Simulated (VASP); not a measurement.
Input of a VASP 6.6.1 run:

INCAR

```
PREC     = Accurate       # precision mode
ENCUT    = 500            # plane-wave cutoff, eV
EDIFF    = 1E-6           # SCF threshold, eV
ISMEAR   = 0              # smearing method
SIGMA    = 0.2            # smearing width, eV
LREAL    = F              # projectors in reciprocal space
LASPH    = T              # aspherical terms in the spheres
NELM     = 120            # most SCF steps
ALGO     = Normal         # electronic algorithm
ISIF     = 2              # what is computed and relaxed
LWAVE    = F              # write WAVECAR
LCHARG   = F              # write CHGCAR
GGA      = PE             # functional
NBANDS   = 26             # bands
GGA_COMPAT= F
```

KPOINTS

```
regular mesh
0
Gamma
  3 3 4
```

POSCAR

```
ZnS4
1.0
    5.1161433666      0.0000000000      0.0000000000
    0.0000000000      5.1161433666      0.0000000000
    0.0000000000      0.0000000000      3.6970887732
Zn S
1 4
Direct
    0.5000000000      0.5000000000      0.0000000000
    0.2283730392      0.2283730392      0.5000000000
    0.7716269608      0.7716269608      0.5000000000
    0.7716269608      0.2283730392      0.5000000000
    0.2283730392      0.7716269608      0.5000000000
```

Potentials or basis: VASP PAW PBE potentials, release 64 (Zn, S).

Command:

```bash
$ cat potpaw_PBE.64/Zn/POTCAR potpaw_PBE.64/S/POTCAR > POTCAR
$ mpirun -np 1 vasp_std > vasp.out
```

(1) Predict the band gap on the k mesh.

(2) Estimate the largest force.

(3) What does it give for the pressure?

## Answers

(1) zero (bands 18 and 19 overlap by 1.08 eV).

(2) 0.111 eV/Å.

(3) -0.4 GPa.

Caveat: the k points lie up to 0.42 Å⁻¹ apart, too coarse for converged energies and pressures of a metal.

Timing: the PBE single point behind this (5 atoms in its input) needed 28 s (wall time) on one MPI rank of Intel Xeon (Emerald Rapids). The host was shared with other jobs, which can slow a run.
